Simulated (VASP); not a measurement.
# W in VASP: further runs

The runs below take W through electric field gradients, with PBE.

Everything below comes from runs of VASP 6.6.1. Logs are shortened: lines on timing, memory, paths and dates and some standing lists are left out, and cuts for length are marked.

## (1) The cell of the first run

The structure is trigonal, space group R-3m (No. 166). The conventional cell has a = 4.470 Å, b = 4.470 Å, c = 2.799 Å, α = 90.00°, β = 90.00°, γ = 120.00°. W (site symmetry -3m) has 14 W at 2.74 to 3.18 Å within 3.6 Å.

## (2) Electric field gradients, PBE (equal xy, yz and zx shear strains of +1.5 %)

INCAR

```
PREC = Accurate ; ENCUT = 400
EDIFF = 1E-8 ; ISMEAR = -1
SIGMA = 0.08 ; LREAL = F
LASPH = T ; NELM = 120
ALGO = Normal ; ISIF = 2
LWAVE = F ; LCHARG = F
GGA = PE ; LEFG = T
NBANDS = 13 ; GGA_COMPAT = F
```

KPOINTS

```
regular mesh
0
Gamma
  14 14 14
```

POSCAR

```
W
1.0
   -1.5684671826      1.5923524697      1.5923524697
    1.5923524697     -1.5684671826      1.5923524697
    1.5923524697      1.5923524697     -1.5684671826
W
1
Direct
    0.0000000000      0.0000000000      0.0000000000
```

Potentials or basis: VASP PAW PBE potentials, release 64 (W_sv).

The run is started by

```console
$ cat potpaw_PBE.64/W_sv/POTCAR > POTCAR
$ mpirun -np 1 vasp_std > vasp.out
```

OUTCAR:

```text
PREC = Accurate
   ENCUT = 400
   EDIFF = 1E-8
   ISMEAR = -1
   LREAL = F
   LASPH = T
   NELM = 120
   ISIF = 2
   GGA = PE

 ion  position               nearest neighbor table
   1  0.000  0.000  0.000-

  LATTYP: Found a trigonal (rhomboedric) cell.
 ALAT       =     2.7443145006
 COS(alpha) =    -0.3265745861

  Lattice vectors:

 A1 = (  -1.5684671826,   1.5923524697,   1.5923524697)
 A2 = (   1.5923524697,  -1.5684671826,   1.5923524697)
 A3 = (   1.5923524697,   1.5923524697,  -1.5684671826)

Analysis of symmetry for initial positions (statically):
=====================================================================
 Subroutine PRICEL returns:
 Original cell was already a primitive cell.

 Routine SETGRP: Setting up the symmetry group for a
 trigonal (rhombohedral) supercell.

 Subroutine GETGRP returns: Found 12 space group operations
 (whereof 12 operations were pure point group operations)
 out of a pool of 12 trial point group operations.

The static configuration has the point symmetry D_3d.

Analysis of symmetry for dynamics (positions and initial velocities):
=====================================================================
 Subroutine PRICEL returns:
 Original cell was already a primitive cell.

 Routine SETGRP: Setting up the symmetry group for a
 trigonal (rhombohedral) supercell.

 Subroutine GETGRP returns: Found 12 space group operations
 (whereof 12 operations were pure point group operations)
 out of a pool of 12 trial point group operations.

The dynamic configuration has the point symmetry D_3d.

 Subroutine INISYM returns: Found 12 space group operations
 (whereof 12 operations are pure point group operations),
 and found     1 'primitive' translations

----------------------------------------------------------------------------------------

                                     Primitive cell

  volume of cell :      16.1475

  direct lattice vectors                    reciprocal lattice vectors
    -1.568467183  1.592352470  1.592352470    -0.004675472  0.311698162  0.311698162
     1.592352470 -1.568467183  1.592352470     0.311698162 -0.004675472  0.311698162
     1.592352470  1.592352470 -1.568467183     0.311698162  0.311698162 -0.004675472

  length of vectors
     2.744314501  2.744314501  2.744314501     0.440832562  0.440832562  0.440832562

  position of ions in fractional coordinates (direct lattice)
     0.000000000  0.000000000  0.000000000

  ion indices of the primitive-cell ions
   primitive index   ion index
                 1           1

----------------------------------------------------------------------------------------

 KPOINTS: regular mesh

Automatic generation of k-mesh.
 Grid dimensions read from file:
 generate k-points for:   14   14   14

 Generating k-lattice:

  Cartesian coordinates                     Fractional coordinates (reciprocal lattice)
    -0.000333962  0.022264154  0.022264154     0.071428571  0.000000000  0.000000000
     0.022264154 -0.000333962  0.022264154     0.000000000  0.071428571  0.000000000
     0.022264154  0.022264154 -0.000333962    -0.000000000 -0.000000000  0.071428571

  Length of vectors
     0.031488040  0.031488040  0.031488040

  Shift w.r.t. Gamma in fractional coordinates (k-lattice)
     0.000000000  0.000000000  0.000000000

 Subroutine IBZKPT returns following result:
 ===========================================

 Found    288 irreducible k-points:

 Following reciprocal coordinates:
            Coordinates               Weight
  0.000000  0.000000  0.000000      1.000000
  0.071429  0.000000  0.000000      6.000000
  0.142857  0.000000  0.000000      6.000000
  0.214286  0.000000  0.000000      6.000000
  0.285714  0.000000  0.000000      6.000000
  0.357143  0.000000  0.000000      6.000000
[... 16 lines left out ...]
  0.214286  0.142857  0.000000     12.000000
  0.285714  0.142857  0.000000     12.000000
 [... further k-points ...]
   k-points           NKPTS =    288   k-points in BZ     NKDIM =    288   number of bands    NBANDS=     13
   number of dos      NEDOS =    301   number of ions     NIONS =      1
   total plane-waves  NPLWV =   5832
   dimension x,y,z NGX =    18 NGY =   18 NGZ =   18
   dimension x,y,z NGXF=    36 NGYF=   36 NGZF=   36
   ions per type =               1
   NGX,Y,Z   is equivalent  to a cutoff of  10.90, 10.90, 10.90 a.u.
   NGXF,Y,Z  is equivalent  to a cutoff of  21.81, 21.81, 21.81 a.u.
 SYSTEM =  unknown system
   PREC   = accura    normal or accurate (medium, high low for compatibility)
   ISTART =      0    job   : 0-new  1-cont  2-samecut
   ICHARG =      2    charge: 1-file 2-atom 10-const
   ISPIN  =      1    spin polarized calculation?
   LNONCOLLINEAR =      F non collinear calculations
   LSORBIT =      F    spin-orbit coupling
   LASPH  =      T    aspherical Exc in radial PAW
   ENCUT  =  400.0 eV  29.40 Ry    5.42 a.u.   4.48  4.48  4.48*2*pi/ulx,y,z
   NELM   =    120;   NELMIN=  2; NELMDL= -5     # of ELM steps
   EDIFF  = 0.1E-07   stopping-criterion for ELM
   LREAL  =      F    real-space projection
   EDIFFG = 0.1E-06   stopping-criterion for IOM
   NSW    =      0    number of steps for IOM
   IBRION =     -1    ionic relax: 0-MD 1-quasi-New 2-CG
   NFREE  =      0    steps in history (QN), initial steepest desc. (CG)
   ISIF   =      2    stress and relaxation
   ISYM   =      2    0-nonsym 1-usesym 2-fastsym
   POTIM  = 0.5000    time-step for ionic-motion
   TEBEG  =    0.0;   TEEND  =   0.0 temperature during run
   PSTRESS=    0.0 pullay stress
   NELECT =      14.0000    total number of electrons
   NUPDOWN=      -1.0000    fix difference up-down
   EMIN   =  10.00;   EMAX   =-10.00  energy-range for DOS
   EFERMI =   0.00;   METHOD = LEGACY
   ISMEAR =    -1;   SIGMA  =   0.08  broadening in eV -4-tet -1-fermi 0-gaus
   EFERMI_NEDOS =   21; number of points for ismear=-14 and -15
   IALGO  =     38    algorithm
   IMIX   =      4    mixing-type and parameters
     AMIX     =   0.40;   BMIX     =  1.00
     AMIX_MAG =   1.60;   BMIX_MAG =  1.00
  volume/ion in A,a.u.               =      16.15       108.97
  Fermi-wavevector in a.u.,A,eV,Ry     =   1.561047  2.949951 33.155594  2.436867
  Thomas-Fermi vector in A             =   2.664170
   LORBIT       =      0    0 simple, 1 ext, 2 COOP (PROOUT), +10 PAW based schemes
   GGA     = PE    functional components
   LHFCALC =     F    Hartree Fock is set to
   AEXX    =    0.0000 exact exchange contribution
   IVDW    =     0    specifies the selected vdW correction
   LEPSILON=     F    determine dielectric tensor
   LRPA    =     F    only Hartree local field effects (RPA)
 non-spin polarized calculation
  energy-cutoff  :      400.00
  volume of cell :       16.15
 maximum number of plane-waves:       321
 NGX is ok and might be reduce to    18
   NGX =  9   NGY =  9   NGZ =  9

 number of electron      13.9999996 magnetization

 Free energy of the ion-electron system (eV)
  ---------------------------------------------------
  ext. energy  EPLUGINS =         0.00000000
  ---------------------------------------------------
  free energy    TOTEN  =       -12.94944422 eV

  energy without entropy =      -12.93666423  energy(sigma->0) =      -12.94305422

 E-fermi :  11.2478     XC(G=0): -13.5372

 val. band max:       11.2022646197   @ k =  -0.4286   0.4286   0.0000
 cond. band min:      11.2664724458   @ k =   0.5000   0.4286   0.0714
 fundamental gap:      0.0642078261
 Fermi energy:        11.2478450351

 k-point     1 :       0.0000    0.0000    0.0000
  band No.  band energies     occupation
      1     -63.0376      2.00000
      2     -26.6627      2.00000
      3     -26.6042      2.00000
      4     -26.6042      2.00000
      5       1.6437      2.00000
      6       9.8338      2.00000
      7       9.8338      2.00000
      8      10.2396      1.99999
      9      13.4076      0.00000
     10      13.4076      0.00000
     11      25.5215      0.00000
     12      25.5215      0.00000
     13      25.9267      0.00000

 k-point     2 :       0.0714    0.0000    0.0000
  band No.  band energies     occupation
      1     -63.0318      2.00000
      2     -26.7139      2.00000
      3     -26.6348      2.00000
      4     -26.6048      2.00000
      5       1.8805      2.00000
      6       9.6972      2.00000
      7       9.8479      2.00000
      8      10.4006      1.99995
      9      13.2123      0.00000
     10      13.4151      0.00000
     11      25.8096      0.00000
     12      26.0772      0.00000
     13      26.2238      0.00000

 k-point     3 :       0.1429    0.0000    0.0000
  band No.  band energies     occupation
      1     -63.0156      2.00000
      2     -26.8800      2.00000
      3     -26.6948      2.00000
      4     -26.6062      2.00000
      5       2.5475      2.00000
      6       9.3360      2.00000
      7       9.6970      2.00000
      8      11.0175      1.89369
      9      12.8909      0.00000
     10      13.4547      0.00000
     11      26.2909      0.00000
     12      27.2632      0.00000
     13      27.3201      0.00000
[... 305 lines left out ...]
 k-point    23 :       0.2143    0.1429    0.0000
  band No.  band energies     occupation
      1     -62.9576      2.00000
      2     -27.3920      2.00000
      3     -26.8952      2.00000
      4     -26.6843      2.00000
      5       4.9939      2.00000
      6       8.4132      2.00000
      7       8.7799      2.00000
      8      12.5794      0.00000
      9      14.1472      0.00000
     10      14.3876      0.00000
     11      25.1383      0.00000
     12      27.0159      0.00000
     13      30.0018      0.00000

 k-point    24 :       0.2857    0.1429    0.0000
  band No.  band energies     occupation
      1     -62.9357      2.00000
      2     -27.5651      2.00000
      3     -26.9956      2.00000
      4     -26.6922      2.00000
      5       5.5626      2.00000
      6       8.0898      2.00000
      7       9.1922      2.00000
      8      12.9095      0.00000
      9      14.3174      0.00000
     10      15.9625      0.00000
     11      23.3183      0.00000
     12      25.4700      0.00000
     13      28.7362      0.00000

 [... further k-points ...]

------------------------ aborting loop because EDIFF is reached ----------------------------------------

  FORCE on cell =-STRESS in cart. coord.  units (eV):
  Direction    XX          YY          ZZ          XY          YZ          ZX
  --------------------------------------------------------------------------------------
  -------------------------------------------------------------------------------------
  Total        0.0545495      0.0545495      0.0545495     -0.2080371     -0.2080371     -0.2080371
  in kB        5.4124895      5.4124895      5.4124895    -20.6417584    -20.6417584    -20.6417584
  external PRESSURE =       5.4124895 kB  Pullay stress =       0.0000000 kB

 VOLUME and BASIS-vectors are now :
 -----------------------------------------------------------------------------
  energy-cutoff  :      400.00
  volume of cell :       16.15
      direct lattice vectors                 reciprocal lattice vectors
    -1.568467183  1.592352470  1.592352470    -0.004675472  0.311698162  0.311698162
     1.592352470 -1.568467183  1.592352470     0.311698162 -0.004675472  0.311698162
     1.592352470  1.592352470 -1.568467183     0.311698162  0.311698162 -0.004675472

 POSITION                                       TOTAL-FORCE (eV/Angst)
 -----------------------------------------------------------------------------------
      0.00000      0.00000      0.00000        -0.000000     -0.000000     -0.000000
 -----------------------------------------------------------------------------------
    total drift:                                0.000000      0.000000      0.000000

  FREE ENERGIE OF THE ION-ELECTRON SYSTEM (eV)
  ---------------------------------------------------
  free  energy   TOTEN  =       -12.9494442156 eV

  energy  without entropy=      -12.9366642264  energy(sigma->0) =      -12.94305422

 Electric field gradients (V/A^2)
---------------------------------------------------------------------
 ion       V_xx      V_yy      V_zz      V_xy      V_xz      V_yz
---------------------------------------------------------------------
   1      -0.000    -0.000     0.000    -1.915    -1.915    -1.915
---------------------------------------------------------------------

 Electric field gradients after diagonalization (V/A^2)
 (convention: |V_zz| > |V_xx| > |V_yy|)
----------------------------------------------------------------------
 ion       V_xx      V_yy      V_zz     asymmetry (V_yy - V_xx)/ V_zz
----------------------------------------------------------------------
   1       1.915     1.915    -3.831       0.000
----------------------------------------------------------------------

           NMR quadrupolar parameters

 Cq : quadrupolar parameter    Cq=e*Q*V_zz/h
 eta: asymmetry parameters     (V_yy - V_xx)/ V_zz
 Q  : nuclear electric quadrupole moment in mb (millibarn)
----------------------------------------------------------------------
 ion       Cq(MHz)       eta       Q (mb)
----------------------------------------------------------------------
   1      -0.009       0.000       1.000
----------------------------------------------------------------------
```

Run time: 28 s. Hardware: 1 thread of Intel Xeon 8481C, shared host; peak memory 0.15 GiB.

Results:

```yaml
Free_energy: -12.9494 eV
Pressure: 0.5 GPa
Band_gap_on_the_k_mesh: zero (bands 7 and 8 overlap by 5.75 eV)
Largest_electric_field_gradient_by_atom: W -3.8 V/Å²
```

Electric field gradients, principal values (V/Å²):
```tsv
atom	least	middle	greatest (by size)
1 W	1.915	1.915	-3.831
```

Caveat: the cell differs from its parent crystal (equal xy, yz and zx shear strains of +1.5 %); without QUAD_EFG the Cq values of the log hold for a quadrupole moment of 1 mb, not for the nuclei; spin-orbit coupling is left out, which moves the levels of the heavy elements.

(Part 1 of 2 ends here.)

The gap in the log of VASP goes by the Fermi energy; the results here count the filled bands.